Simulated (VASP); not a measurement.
Sn2Te, 3 atoms in the cell. The structure is hexagonal, space group P6/mmm (No. 191). The conventional cell has a = 5.114 Å, b = 5.114 Å, c = 4.004 Å, α = 90.00°, β = 90.00°, γ = 120.00°. Sn (site symmetry -6m2) has 5 Sn at 2.95 to 4.00 Å and 6 Te at 3.57 Å within 4.1 Å. Te (site symmetry 6/mmm) has 12 Sn at 3.57 Å and 2 Te at 4.00 Å within 4.7 Å. The cell was generated, and may not be a known phase.

* Program: VASP 6.6.1
* Task: single point
* Functional: PBE
* Potentials or basis: VASP PAW PBE potentials, release 64 (Sn_d, Te)
* Cutoff: 500 eV
* k mesh: 5 × 5 × 4
* Occupations: gaussian, width 0.2 eV
* Spin: no spin polarisation
* Dipole correction: no
* Further INCAR settings: ALGO = Normal; EDIFF = 1e-06; NBANDS = 24

Potentials or basis: VASP PAW PBE potentials, release 64 (Sn_d, Te).

The run is started by

```bash
$ cat potpaw_PBE.64/Sn_d/POTCAR potpaw_PBE.64/Te/POTCAR > POTCAR
$ mpirun -np 1 vasp_std > vasp.out
```

Hardware: 1 thread of Intel Xeon 8481C, with other jobs on the host.

Problem. How long does it take, and how much memory?

Solution. Wall time 42 s on 1 thread of Intel Xeon 8481C (shared host), peak memory 0.22 GiB. Counts: scf iterations 12, k points 15.
